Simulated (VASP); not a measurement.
Wanted: the native input for a VASP 6.6.1 run.

```
Task                   : single point
Functional             : PBEsol
Potentials or basis    : VASP PAW PBE potentials, release 64 (In_d, P, Ga_d)
Cutoff                 : 520 eV
k mesh                 : 1 × 1 × 1
Occupations            : fermi-dirac, width 0.05 eV
Spin                   : no spin polarisation
Dipole correction      : no
Further INCAR settings : LREAL = Auto; ALGO = Normal; EDIFF = 1e-07; NBANDS = 86
```

The structure of In7GaP8 lies in POSCAR:

```
In7GaP8
1.0
   11.6505350000      0.0000000000      0.0000000000
    0.0000000000      5.8252670000      0.0000000000
    0.0000000000      0.0000000000      5.8252670000
In P Ga
7 8 1
Direct
    0.0063910000      0.0091680000      0.0088380000
    0.4961570000      0.9734480000      0.9878120000
    0.2472040000      0.5204220000      0.9979650000
    0.7584710000      0.4996280000      0.0110370000
    0.2561290000      0.0014590000      0.4938230000
    0.7441980000      0.0218690000      0.5098050000
    0.0014390000      0.4921940000      0.5138770000
    0.1258960000      0.2216760000      0.2529180000
    0.6145790000      0.2717470000      0.2445690000
    0.3748150000      0.7724550000      0.2486550000
    0.8669370000      0.7552160000      0.2560500000
    0.3680530000      0.2283280000      0.7495550000
    0.8645970000      0.2506370000      0.7415200000
    0.1216410000      0.7626950000      0.7489500000
    0.6313410000      0.7594850000      0.7481720000
    0.4955570000      0.4999840000      0.5085200000
```

These files were run (other wordings do the same):

INCAR

```
PREC = Accurate
ENCUT = 520
EDIFF = 1E-7
ISMEAR = -1
SIGMA = 0.05
LREAL = Auto
LASPH = True
NELM = 100
ALGO = Normal
ISIF = 2
LWAVE = False
LCHARG = True
GGA = PS
LELF = True
LVHAR = True
NBANDS = 86
```

KPOINTS

```
regular mesh
0
Gamma
  1 1 1
```

Potentials or basis: VASP PAW PBE potentials, release 64 (In_d, P, Ga_d).

The run is started by

```bash
$ cat potpaw_PBE.64/In_d/POTCAR potpaw_PBE.64/P/POTCAR potpaw_PBE.64/Ga_d/POTCAR > POTCAR
$ mpirun -np 1 vasp_gam > vasp.out
```

Results of the run:

The pressure is 3.0 GPa and the largest force is 2.418 eV/Å.

Caveat: the k points lie up to 1.08 Å⁻¹ apart, too coarse for converged energies, forces and pressures; the PAW data sets were made with another functional, which shifts forces and pressure a little; spin-orbit coupling is left out, which moves the levels of the heavy elements.

Run time: 68 s on 1 thread of Intel(R) Xeon(R) Platinum 8488C (Sapphire Rapids), with other jobs on the host, peak memory 0.44 GiB.
